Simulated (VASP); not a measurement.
# Hf in VASP: a series of runs

The runs below take Hf through electric field gradients, with LDA.

Everything below comes from runs of VASP 6.6.1. Logs are shortened: lines on timing, memory, paths and dates and some standing lists are left out, and cuts for length are marked.

### 1 The cell of the first run

It takes space group R-3m (No. 166, trigonal). The conventional cell has a = 3.092 Å, b = 3.092 Å, c = 7.921 Å, α = 90.00°, β = 90.00°, γ = 120.00°. Within 4.1 Å of Hf (site symmetry -3m) lie 12 Hf at 3.09 to 3.19 Å.

### 2 Electric field gradients, LDA (equal xy, yz and zx shear strains of +3 %)

File INCAR:

```
  PREC = Accurate
  ENCUT = 400
  EDIFF = 1E-8
  ISMEAR = -1
  SIGMA = 0.03
  LREAL = False
  LASPH = True
  NELM = 120
  ALGO = Normal
  ISIF = 2
  LWAVE = False
  LCHARG = False
  GGA = CA
  LEFG = True
  NBANDS = 11
  GGA_COMPAT = False
```

File KPOINTS:

```
regular mesh
0
Gamma
  13 13 13
```

File POSCAR:

```
Hf
1.0
    0.0666000000      2.2533000000      2.2533000000
    2.2533000000      0.0666000000      2.2533000000
    2.2533000000      2.2533000000      0.0666000000
Hf
1
Direct
    0.0000000000      0.0000000000      0.0000000000
```

Potentials or basis: VASP PAW LDA potentials, release 64 (Hf_pv).

The run is started by

```sh
> cat potpaw_LDA.64/Hf_pv/POTCAR > POTCAR
> mpirun -np 1 vasp_std > vasp.out
```

OUTCAR:

```text
PREC = Accurate
   ENCUT = 400
   EDIFF = 1E-8
   ISMEAR = -1
   LREAL = False
   LASPH = True
   NELM = 120
   ISIF = 2
   GGA = CA

 ion  position               nearest neighbor table
   1  0.000  0.000  0.000-

  LATTYP: Found a trigonal (rhomboedric) cell.
 ALAT       =     3.1873433044
 COS(alpha) =     0.5293254421

  Lattice vectors:

 A1 = (   0.0666000000,   2.2533000000,   2.2533000000)
 A2 = (   2.2533000000,   0.0666000000,   2.2533000000)
 A3 = (   2.2533000000,   2.2533000000,   0.0666000000)

Analysis of symmetry for initial positions (statically):
=====================================================================
 Subroutine PRICEL returns:
 Original cell was already a primitive cell.

 Routine SETGRP: Setting up the symmetry group for a
 trigonal (rhombohedral) supercell.

 Subroutine GETGRP returns: Found 12 space group operations
 (whereof 12 operations were pure point group operations)
 out of a pool of 12 trial point group operations.

The static configuration has the point symmetry D_3d.

Analysis of symmetry for dynamics (positions and initial velocities):
=====================================================================
 Subroutine PRICEL returns:
 Original cell was already a primitive cell.

 Routine SETGRP: Setting up the symmetry group for a
 trigonal (rhombohedral) supercell.

 Subroutine GETGRP returns: Found 12 space group operations
 (whereof 12 operations were pure point group operations)
 out of a pool of 12 trial point group operations.

The dynamic configuration has the point symmetry D_3d.

 Subroutine INISYM returns: Found 12 space group operations
 (whereof 12 operations are pure point group operations),
 and found     1 'primitive' translations

----------------------------------------------------------------------------------------

                                     Primitive cell

  volume of cell :      21.8675

  direct lattice vectors                    reciprocal lattice vectors
     0.066600000  2.253300000  2.253300000    -0.231984979  0.225325123  0.225325123
     2.253300000  0.066600000  2.253300000     0.225325123 -0.231984979  0.225325123
[... 125 lines left out ...]
  ext. energy  EPLUGINS =         0.00000000
  ---------------------------------------------------
  free energy    TOTEN  =       -10.60163920 eV

  energy without entropy =      -10.59721434  energy(sigma->0) =      -10.59942677

 E-fermi :   4.7871     XC(G=0): -11.5747

 val. band max:        4.7819906818   @ k =  -0.1538   0.1538   0.0000
 cond. band min:       4.7964639721   @ k =  -0.2308   0.0769  -0.0000
 fundamental gap:      0.0144732904
 Fermi energy:         4.7870876824

 k-point     1 :       0.0000    0.0000    0.0000
  band No.  band energies     occupation
      1     -25.0545      2.00000
      2     -24.9755      2.00000
      3     -24.9755      2.00000
      4      -2.4445      2.00000
      5       5.6457      0.00000
      6       6.3248      0.00000
      7       6.3248      0.00000
      8       8.9776      0.00000
      9       8.9776      0.00000
     10      16.2575      0.00000
     11      16.9666      0.00000
[... 309 lines left out ...]
 k-point    24 :       0.4615    0.1538   -0.0000
  band No.  band energies     occupation
      1     -25.7934      2.00000
      2     -25.2287      2.00000
      3     -25.1950      2.00000
      4       1.6540      2.00000
      5       4.4390      1.99998
      6       5.4494      0.00000
      7       6.5420      0.00000
      8      10.8099      0.00000
      9      11.2799      0.00000
     10      14.6253      0.00000
     11      16.9744      0.00000

 [... further k-points ...]

------------------------ aborting loop because EDIFF is reached ----------------------------------------

  FORCE on cell =-STRESS in cart. coord.  units (eV):
  Direction    XX          YY          ZZ          XY          YZ          ZX
  --------------------------------------------------------------------------------------
  -------------------------------------------------------------------------------------
  Total       -0.7493653     -0.7493653     -0.7493653     -0.2239713     -0.2239713     -0.2239713
  in kB      -54.9041980    -54.9041980    -54.9041980    -16.4098435    -16.4098435    -16.4098435
  external PRESSURE =     -54.9041980 kB  Pullay stress =       0.0000000 kB

 VOLUME and BASIS-vectors are now :
 -----------------------------------------------------------------------------
  energy-cutoff  :      400.00
  volume of cell :       21.87
      direct lattice vectors                 reciprocal lattice vectors
     0.066600000  2.253300000  2.253300000    -0.231984979  0.225325123  0.225325123
     2.253300000  0.066600000  2.253300000     0.225325123 -0.231984979  0.225325123
     2.253300000  2.253300000  0.066600000     0.225325123  0.225325123 -0.231984979

 POSITION                                       TOTAL-FORCE (eV/Angst)
 -----------------------------------------------------------------------------------
      0.00000      0.00000      0.00000         0.000000     -0.000000     -0.000000
 -----------------------------------------------------------------------------------
    total drift:                               -0.000000      0.000000      0.000000

  FREE ENERGIE OF THE ION-ELECTRON SYSTEM (eV)
  ---------------------------------------------------
  free  energy   TOTEN  =       -10.6016392003 eV

  energy  without entropy=      -10.5972143354  energy(sigma->0) =      -10.59942677

 Electric field gradients (V/A^2)
---------------------------------------------------------------------
 ion       V_xx      V_yy      V_zz      V_xy      V_xz      V_yz
---------------------------------------------------------------------
   1       0.000     0.000    -0.000   -28.274   -28.274   -28.274
---------------------------------------------------------------------

 Electric field gradients after diagonalization (V/A^2)
 (convention: |V_zz| > |V_xx| > |V_yy|)
----------------------------------------------------------------------
 ion       V_xx      V_yy      V_zz     asymmetry (V_yy - V_xx)/ V_zz
----------------------------------------------------------------------
   1      28.274    28.274   -56.548       0.000
----------------------------------------------------------------------

           NMR quadrupolar parameters

 Cq : quadrupolar parameter    Cq=e*Q*V_zz/h
 eta: asymmetry parameters     (V_yy - V_xx)/ V_zz
 Q  : nuclear electric quadrupole moment in mb (millibarn)
----------------------------------------------------------------------
 ion       Cq(MHz)       eta       Q (mb)
----------------------------------------------------------------------
   1      -0.137       0.000       1.000
----------------------------------------------------------------------
```

stdout:

```text
POSCAR found type information on POSCAR Hf
 POSCAR found :  1 types and       1 ions
 scaLAPACK will be used
 LDA part: xc-table for (Slater(with rela. corr.)+CA(PZ))
 , standard interpolation
 POSCAR, INCAR and KPOINTS ok, starting setup
 FFT: planning ... GRIDC
 FFT: planning ... GRID_SOFT
 FFT: planning ... GRID
 WAVECAR not read
 entering main loop
ion   1
```

Run time: 28 s. Hardware: 1 thread of Intel Xeon (Emerald Rapids), shared host; peak memory 0.16 GiB.

What came out:

| Quantity | Value |
| --- | --- |
| Free energy | -10.6016 eV |
| Pressure | -5.5 GPa |
| Band gap on the k mesh | zero (bands 5 and 6 overlap by 1.54 eV) |
| Largest electric field gradient by atom | Hf -56.5 V/Å² |

Stress tensor (GPa, compression positive):
```
-5.49 -1.64 -1.64
-1.64 -5.49 -1.64
-1.64 -1.64 -5.49
```

Electric field gradients, principal values (V/Å²):
| atom | least | middle | greatest (by size) |
| --- | --- | --- | --- |
| 1 Hf | 28.274 | 28.274 | -56.548 |

Caveat: the cell differs from its parent crystal (equal xy, yz and zx shear strains of +3 %); the cell stands under tension; without QUAD_EFG the Cq values of the log hold for a quadrupole moment of 1 mb, not for the nuclei; spin-orbit coupling is left out, which moves the levels of the heavy elements.

### 3 Electric field gradients, LDA (equal xx and yy strain of +1 %)

File INCAR:

```
SYSTEM = Hf
PREC     = Accurate       ! precision mode
ENCUT    = 400            ! plane-wave cutoff, eV
EDIFF    = 1E-8           ! SCF threshold, eV
ISMEAR   = -1             ! smearing method
SIGMA    = 0.03           ! smearing width, eV
LREAL    = .False.        ! projectors in reciprocal space
LASPH    = .True.         ! aspherical terms in the spheres
NELM     = 120            ! most SCF steps
ALGO     = Normal         ! electronic algorithm
ISIF     = 2              ! what is computed and relaxed
LWAVE    = .False.        ! write WAVECAR
LCHARG   = .False.        ! write CHGCAR
LEFG     = .True.       
NBANDS   = 11             ! bands
GGA_COMPAT= .False.
```

File KPOINTS:

```
regular mesh
0
Gamma
  13 13 13
  0 0 0
```

File POSCAR:

```
Hf
1.0
    0.0000000000      2.2422000000      2.2200000000
    2.2422000000      0.0000000000      2.2200000000
    2.2422000000      2.2422000000      0.0000000000
Hf
1
Direct
    0.0000000000      0.0000000000      0.0000000000
```

Potentials or basis: VASP PAW LDA potentials, release 64 (Hf_pv).

The run is started by

```sh
> cat potpaw_LDA.64/Hf_pv/POTCAR > POTCAR
> mpirun -np 1 vasp_std > vasp.out
```

OUTCAR:

```text
SYSTEM = Hf
   PREC = Accurate
   ENCUT = 400
   EDIFF = 1E-8
   ISMEAR = -1
   LREAL = .False.
   LASPH = .True.
   NELM = 120
   ISIF = 2

 ion  position               nearest neighbor table
   1  0.000  0.000  0.000-

  LATTYP: Found a body centered tetragonal cell.
 ALAT       =     3.1709496496
 C/A-ratio  =     1.4002114479

  Lattice vectors:

 A1 = (   0.0000000000,  -2.2422000000,  -2.2200000000)
 A2 = (   0.0000000000,   2.2422000000,  -2.2200000000)
 A3 = (   2.2422000000,   0.0000000000,   2.2200000000)

Analysis of symmetry for initial positions (statically):
[... 542 lines left out ...]

  FREE ENERGIE OF THE ION-ELECTRON SYSTEM (eV)
  ---------------------------------------------------
  free  energy   TOTEN  =       -10.5938695808 eV

  energy  without entropy=      -10.5891446465  energy(sigma->0) =      -10.59150711

 Electric field gradients (V/A^2)
---------------------------------------------------------------------
 ion       V_xx      V_yy      V_zz      V_xy      V_xz      V_yz
---------------------------------------------------------------------
   1      -5.264    -5.264    10.528    -0.000    -0.000    -0.000
---------------------------------------------------------------------

 Electric field gradients after diagonalization (V/A^2)
 (convention: |V_zz| > |V_xx| > |V_yy|)
----------------------------------------------------------------------
 ion       V_xx      V_yy      V_zz     asymmetry (V_yy - V_xx)/ V_zz
----------------------------------------------------------------------
   1      -5.264    -5.264    10.528       0.000
----------------------------------------------------------------------

           NMR quadrupolar parameters

 Cq : quadrupolar parameter    Cq=e*Q*V_zz/h
 eta: asymmetry parameters     (V_yy - V_xx)/ V_zz
 Q  : nuclear electric quadrupole moment in mb (millibarn)
----------------------------------------------------------------------
 ion       Cq(MHz)       eta       Q (mb)
----------------------------------------------------------------------
   1       0.025       0.000       1.000
----------------------------------------------------------------------
```

stdout:

```text
POSCAR found type information on POSCAR Hf
 POSCAR found :  1 types and       1 ions
 scaLAPACK will be used
 LDA part: xc-table for (Slater(with rela. corr.)+CA(PZ))
 , standard interpolation
 POSCAR, INCAR and KPOINTS ok, starting setup
 FFT: planning ... GRIDC
 FFT: planning ... GRID_SOFT
 FFT: planning ... GRID
 WAVECAR not read
 entering main loop
ion   1
```

It took 31 s on 1 thread of Intel Xeon 8481C, shared host; peak memory 0.15 GiB.

What came out:

* Free energy: -10.5939 eV
* Pressure: -7.5 GPa
* Band gap on the k mesh: zero (bands 5 and 6 overlap by 1.86 eV)
* Largest electric field gradient by atom: Hf +10.5 V/Å²

Stress tensor (GPa, compression positive):
```
-7.52  0.00  0.00
 0.00 -7.52  0.00
 0.00  0.00 -7.34
```

Electric field gradients, principal values (V/Å²):
```csv
atom,least,middle,greatest (by size)
1 Hf,-5.264,-5.264,10.528
```

Caveat: the cell differs from its parent crystal (equal xx and yy strain of +1 %); the cell stands under tension; without QUAD_EFG the Cq values of the log hold for a quadrupole moment of 1 mb, not for the nuclei; spin-orbit coupling is left out, which moves the levels of the heavy elements.

(Continued in part 2 of 2.)

The gap in the log of VASP goes by the Fermi energy; the results here count the filled bands.